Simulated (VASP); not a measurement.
# CoSi2 (Fm-3m) in VASP: notebook

The runs below take CoSi2 through single point, relaxation of cell and atoms, with PBE.

Everything below comes from runs of VASP 6.6.1. Logs are shortened: lines on timing, memory, paths and dates and some standing lists are left out, and cuts for length are marked.

## (1) The cell of the first run

It takes space group Fm-3m (No. 225, cubic). Conventional cell: a = 5.360 Å, b = 5.360 Å, c = 5.360 Å, α = 90.00°, β = 90.00°, γ = 90.00°. Co (site symmetry m-3m) has 8 Si at 2.32 Å within 3.1 Å. Si (site symmetry -43m) has 4 Co at 2.32 Å and 6 Si at 2.68 Å within 3.1 Å.

## (2) Single point, PBE

Input file INCAR:

```
ALGO = Normal
EDIFF = 1E-7
ENCUT = 520
GGA = PE
ISIF = 2
ISMEAR = 1
LASPH = T
LCHARG = F
LREAL = F
LWAVE = F
NBANDS = 46
NELM = 60
PREC = Accurate
SIGMA = 0.1
```

Input file KPOINTS:

```
k-points
0
Gamma
  3 3 3
```

Input file POSCAR:

```
CoSi2
1.0
    5.3602887435      0.0000000000      0.0000000000
    0.0000000000      5.3602887435      0.0000000000
    0.0000000000      0.0000000000      5.3602887435
Co Si
4 8
Direct
    0.0000000000      0.0000000000      0.0000000000
    0.0000000000      0.5000000000      0.5000000000
    0.5000000000      0.0000000000      0.5000000000
    0.5000000000      0.5000000000      0.0000000000
    0.2500000000      0.2500000000      0.7500000000
    0.2500000000      0.7500000000      0.2500000000
    0.7500000000      0.2500000000      0.2500000000
    0.7500000000      0.7500000000      0.7500000000
    0.2500000000      0.2500000000      0.2500000000
    0.2500000000      0.7500000000      0.7500000000
    0.7500000000      0.2500000000      0.7500000000
    0.7500000000      0.7500000000      0.2500000000
```

Potentials or basis: VASP PAW PBE potentials, release 64 (Co, Si).

Run with:

```sh
$ cat potpaw_PBE.64/Co/POTCAR potpaw_PBE.64/Si/POTCAR > POTCAR
$ mpirun -np 1 vasp_std > vasp.out
```

OUTCAR:

```text
EDIFF = 1E-7
   ENCUT = 520
   GGA = PE
   ISIF = 2
   ISMEAR = 1
   LASPH = T
   LREAL = F
   NELM = 60
   PREC = Accurate

 ion  position               nearest neighbor table
   1  0.000  0.000  0.000-   5 2.32   6 2.32   7 2.32   8 2.32   9 2.32  10 2.32  11 2.32  12 2.32

   2  0.000  0.500  0.500-   5 2.32   6 2.32   7 2.32   8 2.32   9 2.32  10 2.32  11 2.32  12 2.32

   3  0.500  0.000  0.500-   5 2.32   6 2.32   7 2.32   8 2.32   9 2.32  10 2.32  11 2.32  12 2.32

   4  0.500  0.500  0.000-   5 2.32   6 2.32   7 2.32   8 2.32   9 2.32  10 2.32  11 2.32  12 2.32

   5  0.250  0.250  0.750-   1 2.32   2 2.32   3 2.32   4 2.32   9 2.68  10 2.68  11 2.68   9 2.68
                            10 2.68  11 2.68
   6  0.250  0.750  0.250-   1 2.32   2 2.32   3 2.32   4 2.32   9 2.68  10 2.68  12 2.68  10 2.68
                             9 2.68  12 2.68
   7  0.750  0.250  0.250-   1 2.32   2 2.32   3 2.32   4 2.32   9 2.68  11 2.68  12 2.68  11 2.68
                            12 2.68   9 2.68
   8  0.750  0.750  0.750-   1 2.32   2 2.32   3 2.32   4 2.32  10 2.68  11 2.68  12 2.68  12 2.68
                            11 2.68  10 2.68
   9  0.250  0.250  0.250-   1 2.32   2 2.32   3 2.32   4 2.32   5 2.68   6 2.68   7 2.68   5 2.68
                             6 2.68   7 2.68
  10  0.250  0.750  0.750-   1 2.32   2 2.32   3 2.32   4 2.32   5 2.68   6 2.68   8 2.68   6 2.68
                             5 2.68   8 2.68
  11  0.750  0.250  0.750-   1 2.32   2 2.32   3 2.32   4 2.32   5 2.68   7 2.68   8 2.68   7 2.68
                             8 2.68   5 2.68
  12  0.750  0.750  0.250-   1 2.32   2 2.32   3 2.32   4 2.32   6 2.68   7 2.68   8 2.68   8 2.68
                             7 2.68   6 2.68

  LATTYP: Found a simple cubic cell.
 ALAT       =     5.3602887435

  Lattice vectors:

 A1 = (   5.3602887435,   0.0000000000,   0.0000000000)
 A2 = (   0.0000000000,   5.3602887435,   0.0000000000)
 A3 = (   0.0000000000,   0.0000000000,   5.3602887435)

Analysis of symmetry for initial positions (statically):
=====================================================================
 Subroutine PRICEL returns following result:

  LATTYP: Found a face centered cubic cell.
 ALAT       =     5.3602887435

  Lattice vectors:

 A1 = (   2.6801443717,  -2.6801443717,   0.0000000000)
 A2 = (   2.6801443717,   0.0000000000,   2.6801443717)
 A3 = (   0.0000000000,  -2.6801443717,   2.6801443717)

   4 primitive cells build up your supercell.

 Routine SETGRP: Setting up the symmetry group for a
 simple cubic supercell.

 Subroutine GETGRP returns: Found 48 space group operations
 (whereof 48 operations were pure point group operations)
 out of a pool of 48 trial point group operations.

The static configuration has the point symmetry O_h .

Analysis of symmetry for dynamics (positions and initial velocities):
=====================================================================
 Subroutine PRICEL returns following result:

  LATTYP: Found a face centered cubic cell.
 ALAT       =     5.3602887435

  Lattice vectors:

 A1 = (   2.6801443717,  -2.6801443717,   0.0000000000)
 A2 = (   2.6801443717,   0.0000000000,   2.6801443717)
 A3 = (   0.0000000000,  -2.6801443717,   2.6801443717)

   4 primitive cells build up your supercell.

 Routine SETGRP: Setting up the symmetry group for a
 simple cubic supercell.

 Subroutine GETGRP returns: Found 48 space group operations
 (whereof 48 operations were pure point group operations)
 out of a pool of 48 trial point group operations.

The dynamic configuration has the point symmetry O_h .

 Subroutine INISYM returns: Found 48 space group operations
 (whereof 48 operations are pure point group operations),
 and found     4 'primitive' translations

----------------------------------------------------------------------------------------

                                     Primitive cell

  volume of cell :      38.5039

  direct lattice vectors                    reciprocal lattice vectors
     2.680144372 -2.680144372  0.000000000     0.186557114 -0.186557114 -0.186557114
     2.680144372  0.000000000  2.680144372     0.186557114  0.186557114  0.186557114
     0.000000000 -2.680144372  2.680144372    -0.186557114 -0.186557114  0.186557114

  length of vectors
     3.790296520  3.790296520  3.790296520     0.323126401  0.323126401  0.323126401

  position of ions in fractional coordinates (direct lattice)
     0.000000000  0.000000000  0.000000000
     0.250000000  0.250000000  0.250000000
     0.750000000  0.750000000  0.750000000

  ion indices of the primitive-cell ions
   primitive index   ion index
                 1           1
                 2           5
                 3           9

----------------------------------------------------------------------------------------

 KPOINTS: k-points

Automatic generation of k-mesh.
 Grid dimensions read from file:
 generate k-points for:    3    3    3

 Generating k-lattice:

  Cartesian coordinates                     Fractional coordinates (reciprocal lattice)
     0.062185705  0.000000000  0.000000000     0.333333333  0.000000000  0.000000000
     0.000000000  0.062185705  0.000000000     0.000000000  0.333333333  0.000000000
     0.000000000  0.000000000  0.062185705     0.000000000  0.000000000  0.333333333

  Length of vectors
     0.062185705  0.062185705  0.062185705

  Shift w.r.t. Gamma in fractional coordinates (k-lattice)
     0.000000000  0.000000000  0.000000000

 Subroutine IBZKPT returns following result:
 ===========================================

 Found      4 irreducible k-points:

 Following reciprocal coordinates:
            Coordinates               Weight
  0.000000  0.000000  0.000000      1.000000
  0.333333  0.000000  0.000000      6.000000
  0.333333  0.333333  0.000000     12.000000
  0.333333  0.333333  0.333333      8.000000
   k-points           NKPTS =      4   k-points in BZ     NKDIM =      4   number of bands    NBANDS=     46
   number of dos      NEDOS =    301   number of ions     NIONS =     12
   total plane-waves  NPLWV =  64000
   dimension x,y,z NGX =    40 NGY =   40 NGZ =   40
   dimension x,y,z NGXF=    80 NGYF=   80 NGZF=   80
   ions per type =               4   8
   NGX,Y,Z   is equivalent  to a cutoff of  12.41, 12.41, 12.41 a.u.
   NGXF,Y,Z  is equivalent  to a cutoff of  24.81, 24.81, 24.81 a.u.
 SYSTEM =  unknown system
   PREC   = accura    normal or accurate (medium, high low for compatibility)
   ISTART =      0    job   : 0-new  1-cont  2-samecut
   ICHARG =      2    charge: 1-file 2-atom 10-const
   ISPIN  =      1    spin polarized calculation?
   LNONCOLLINEAR =      F non collinear calculations
   LSORBIT =      F    spin-orbit coupling
   LASPH  =      T    aspherical Exc in radial PAW
   ENCUT  =  520.0 eV  38.22 Ry    6.18 a.u.   9.97  9.97  9.97*2*pi/ulx,y,z
   NELM   =     60;   NELMIN=  2; NELMDL= -5     # of ELM steps
   EDIFF  = 0.1E-06   stopping-criterion for ELM
   LREAL  =      F    real-space projection
   EDIFFG = 0.1E-05   stopping-criterion for IOM
   NSW    =      0    number of steps for IOM
   IBRION =     -1    ionic relax: 0-MD 1-quasi-New 2-CG
   NFREE  =      0    steps in history (QN), initial steepest desc. (CG)
   ISIF   =      2    stress and relaxation
   ISYM   =      2    0-nonsym 1-usesym 2-fastsym
   POTIM  = 0.5000    time-step for ionic-motion
   TEBEG  =    0.0;   TEEND  =   0.0 temperature during run
   PSTRESS=    0.0 pullay stress
   NELECT =      68.0000    total number of electrons
   NUPDOWN=      -1.0000    fix difference up-down
   EMIN   =  10.00;   EMAX   =-10.00  energy-range for DOS
   EFERMI =   0.00;   METHOD = LEGACY
   ISMEAR =     1;   SIGMA  =   0.10  broadening in eV -4-tet -1-fermi 0-gaus
   EFERMI_NEDOS =   21; number of points for ismear=-14 and -15
   IALGO  =     38    algorithm
   IMIX   =      4    mixing-type and parameters
     AMIX     =   0.40;   BMIX     =  1.00
     AMIX_MAG =   1.60;   BMIX_MAG =  1.00
  volume/ion in A,a.u.               =      12.83        86.61
  Fermi-wavevector in a.u.,A,eV,Ry     =   1.246588  2.355710 21.143205  1.553982
  Thomas-Fermi vector in A             =   2.380759
   LORBIT       =      0    0 simple, 1 ext, 2 COOP (PROOUT), +10 PAW based schemes
   GGA     = PE    functional components
   LHFCALC =     F    Hartree Fock is set to
   AEXX    =    0.0000 exact exchange contribution
   IVDW    =     0    specifies the selected vdW correction
   LEPSILON=     F    determine dielectric tensor
   LRPA    =     F    only Hartree local field effects (RPA)
 non-spin polarized calculation
 Methfessel and Paxton  Order N= 1 SIGMA  =   0.10
  energy-cutoff  :      520.00
  volume of cell :      154.02
 maximum number of plane-waves:      4160
 NGX is ok and might be reduce to    40

 number of electron      67.9999981 magnetization

 Free energy of the ion-electron system (eV)
  ---------------------------------------------------
  ext. energy  EPLUGINS =         0.00000000
  ---------------------------------------------------
  free energy    TOTEN  =       -77.36902432 eV

  energy without entropy =      -77.35821767  energy(sigma->0) =      -77.36542210

 E-fermi :   9.8775     XC(G=0): -11.7350

 val. band max:        9.8594059709   @ k =   0.3333   0.3333   0.0000
 cond. band min:      10.5284161424   @ k =   0.3333   0.3333   0.3333
 fundamental gap:      0.6690101714
 Fermi energy:         9.8774825392

 k-point     1 :       0.0000    0.0000    0.0000
  band No.  band energies     occupation
      1      -3.0481      2.00000
      2       1.0111      2.00000
      3       1.0111      2.00000
      4       1.0111      2.00000
      5       2.8874      2.00000
      6       2.8874      2.00000
[... 38 lines left out ...]
     45      13.5132      0.00000
     46      13.5132      0.00000
[... 106 lines left out ...]
      6       1.6199      2.00000
[... 38 lines left out ...]
     45      14.4089      0.00000
     46      14.4157      0.00000

------------------------ aborting loop because EDIFF is reached ----------------------------------------

  FORCE on cell =-STRESS in cart. coord.  units (eV):
  Direction    XX          YY          ZZ          XY          YZ          ZX
  --------------------------------------------------------------------------------------
  -------------------------------------------------------------------------------------
  Total       -0.1315489     -0.1315489     -0.1315489      0.0000000      0.0000000      0.0000000
  in kB       -1.3684637     -1.3684637     -1.3684637      0.0000000      0.0000000      0.0000000
  external PRESSURE =      -1.3684637 kB  Pullay stress =       0.0000000 kB

 VOLUME and BASIS-vectors are now :
 -----------------------------------------------------------------------------
  energy-cutoff  :      520.00
  volume of cell :      154.02
      direct lattice vectors                 reciprocal lattice vectors
     5.360288743  0.000000000  0.000000000     0.186557114  0.000000000  0.000000000
     0.000000000  5.360288743  0.000000000     0.000000000  0.186557114  0.000000000
     0.000000000  0.000000000  5.360288743     0.000000000  0.000000000  0.186557114

 POSITION                                       TOTAL-FORCE (eV/Angst)
 -----------------------------------------------------------------------------------
      0.00000      0.00000      0.00000         0.000000      0.000000      0.000000
      0.00000      2.68014      2.68014         0.000000      0.000000      0.000000
      2.68014      0.00000      2.68014         0.000000      0.000000      0.000000
      2.68014      2.68014      0.00000        -0.000000      0.000000      0.000000
      1.34007      1.34007      4.02022         0.000000     -0.000000     -0.000000
      1.34007      4.02022      1.34007        -0.000000     -0.000000     -0.000000
      4.02022      1.34007      1.34007        -0.000000     -0.000000     -0.000000
      4.02022      4.02022      4.02022         0.000000     -0.000000     -0.000000
      1.34007      1.34007      1.34007        -0.000000     -0.000000     -0.000000
      1.34007      4.02022      4.02022        -0.000000     -0.000000     -0.000000
      4.02022      1.34007      4.02022        -0.000000     -0.000000     -0.000000
      4.02022      4.02022      1.34007        -0.000000     -0.000000     -0.000000
 -----------------------------------------------------------------------------------
    total drift:                               -0.000000     -0.000000     -0.000000

  FREE ENERGIE OF THE ION-ELECTRON SYSTEM (eV)
  ---------------------------------------------------
  free  energy   TOTEN  =       -77.3690243243 eV

  energy  without entropy=      -77.3582176658  energy(sigma->0) =      -77.36542210
```

Wall time 29 s (1 thread of AMD EPYC 9R45 (Zen 5), shared host); peak memory 0.2 GiB.

Results:

| Item | Value |
| --- | --- |
| Free energy | -77.3690 eV |
| Pressure | -0.1 GPa |
| Band gap on the k mesh | zero (bands 34 and 35 overlap by 0.96 eV) |

Levels at points of the mesh, in eV from the Fermi level:
```csv
k point,band 31,band 32,band 33,band 34,band 35,band 36
"(0.00, 0.00, 0.00)",-1.09,-1.09,-1.09,0.91,1.78,1.78
```

Caveat: the k points lie up to 0.39 Å⁻¹ apart, too coarse for converged energies and pressures of a metal; the run has no spin polarisation.

## (3) Single point, PBE

This run uses another cell than the first one: it holds 3 atoms, not 12.

Input file INCAR:

```
SYSTEM = CoSi2
ALGO = Normal
EDIFF = 1E-6
ENCUT = 520
GGA = PE
ISIF = 2
ISMEAR = 1
LASPH = .True.
LCHARG = .False.
LREAL = .False.
LWAVE = .False.
NBANDS = 16
NELM = 100
PREC = Accurate
SIGMA = 0.1
```

Input file KPOINTS:

```
k-points
0
Gamma
  13 13 13
  0 0 0
```

Input file POSCAR:

```
CoSi2
1.0
    0.0000000000      2.6801443717      2.6801443717
    2.6801443717      0.0000000000      2.6801443717
    2.6801443717      2.6801443717      0.0000000000
Co Si
1 2
Direct
    0.0000000000      0.0000000000      0.0000000000
    0.7500000000      0.7500000000      0.7500000000
    0.2500000000      0.2500000000      0.2500000000
```

Potentials or basis: VASP PAW PBE potentials, release 64 (Co, Si).

Run with:

```sh
$ cat potpaw_PBE.64/Co/POTCAR potpaw_PBE.64/Si/POTCAR > POTCAR
$ mpirun -np 1 vasp_std > vasp.out
```

Run time: 34 s. Hardware: 1 thread of AMD EPYC 9R45 (Zen 5), shared host; peak memory 0.15 GiB.

Results (log left out):

```
Free energy            : -19.2910 eV
Pressure               : -0.3 GPa
Band gap on the k mesh : zero (an odd number of electrons rules out a gap without spin polarisation)
```

Levels at points of the mesh, in eV from the Fermi level:
```
           k point  band 6  band 7  band 8  band 9  band 10  band 11  band 12  band 13
(0.00, 0.00, 0.00)   -1.87    0.75    3.42    3.42     3.42     3.47     3.47     3.47
```

Caveat: the run has no spin polarisation.

## (4) Relaxation of cell and atoms, PBE

This run uses another cell than the first one: it holds 3 atoms, not 12.

Input file INCAR:

```
PREC = Accurate
ENCUT = 600
EDIFF = 1E-6
ISMEAR = 1
SIGMA = 0.1
LREAL = F
LASPH = T
NELM = 60
ALGO = Normal
ISIF = 3
LWAVE = F
LCHARG = F
GGA = PE
IBRION = 2
NSW = 80
EDIFFG = -0.005
```

Input file KPOINTS:

```
regular mesh
0
Gamma
  13 13 13
```

Input file POSCAR:

```
CoSi2
1.0
    0.0000000000      2.6564198000      2.6564198000
    2.6564198000      0.0000000000      2.6564198000
    2.6564198000      2.6564198000      0.0000000000
Co Si
1 2
Direct
    0.0000000000      0.0000000000      0.0000000000
    0.7500000000      0.7500000000      0.7500000000
    0.2500000000      0.2500000000      0.2500000000
```

Run with:

```sh
$ cat potpaw_PBE.64/Co/POTCAR potpaw_PBE.64/Si/POTCAR > POTCAR
$ mpirun -np 1 vasp_std > vasp.out
```

Run time: 1.9 min. Hardware: 1 thread of AMD EPYC 9R45 (Zen 5), shared host; peak memory 0.18 GiB.

Results (log left out):

```yaml
Free_energy: -19.2907 eV
Relaxed_volume: 12.82 Å³/atom
Relaxed_cell: a = 3.789 Å, b = 3.789 Å, c = 3.789 Å, α = 60.00°, β = 60.00°, γ = 60.00°
Space_group_after_relaxing_to_0.1_Å: Fm-3m (No. 225)
Energy_gained_by_relaxing: 4.7 meV/atom
Ionic_steps: 7
Pressure_after_relaxing: 0.1 GPa
Band_gap_on_the_k_mesh: zero (an odd number of electrons rules out a gap without spin polarisation)
```

The path:
```tsv
step	energy change (eV)	largest force (eV/Å)	pressure (GPa)	volume (Å³)
1	0.0000	0.0000	4.85	37.49
2	0.0032	0.0000	-4.80	39.58
3	-0.0141	0.0000	0.21	38.46
4	-0.0141	0.0000	-0.17	38.50
5	-0.0141	0.0000	-0.15	38.48
6	-0.0141	0.0000	0.16	38.42
7	-0.0141	0.0000	0.05	38.45
```

Final structure:
```cif
data_structure
_symmetry_space_group_name_H-M 'P 1'
_symmetry_Int_Tables_number 1
_cell_length_a 3.7886
_cell_length_b 3.7886
_cell_length_c 3.7886
_cell_angle_alpha 60.000
_cell_angle_beta 60.000
_cell_angle_gamma 60.000
_cell_volume 38.45
loop_
_atom_site_label
_atom_site_type_symbol
_atom_site_fract_x
_atom_site_fract_y
_atom_site_fract_z
_atom_site_occupancy
Co1 Co 0.00000 0.00000 0.00000 1
Si1 Si 0.75000 0.75000 0.75000 1
Si2 Si 0.25000 0.25000 0.25000 1
```

Levels at points of the mesh, in eV from the Fermi level:
| k point | band 6 | band 7 | band 8 | band 9 | band 10 | band 11 | band 12 |
| --- | --- | --- | --- | --- | --- | --- | --- |
| (0.00, 0.00, 0.00) | -1.88 | 0.77 | 3.43 | 3.43 | 3.43 | 3.47 | 3.47 |

Caveat: the run has no spin polarisation.

## (5) Summary

```csv
task,cell,k mesh,cutoff (eV),gap on the mesh (eV),pressure (GPa)
single point,"a = 5.360 Å, 12 atoms, atomic positions A",3 × 3 × 3,520,none,-0.1
single point,"a = 3.790 Å, angles 60.0°, 3 atoms, atomic positions B",13 × 13 × 13,520,none,-0.3
relaxation of cell and atoms,"relaxed from a = 3.757 Å, angles 60.0°, 3 atoms, atomic positions B",13 × 13 × 13,600,none,0.1
```

Alike in all rows: level PBE; potentials or basis VASP PAW PBE potentials, release 64 (Co, Si); no spin polarisation; smearing methfessel-paxton 0.1 eV.

Caveats: some runs use coarse meshes; the run has no spin polarisation.

Total energies depend on the potentials used, so only differences within one code and one set of settings carry meaning.
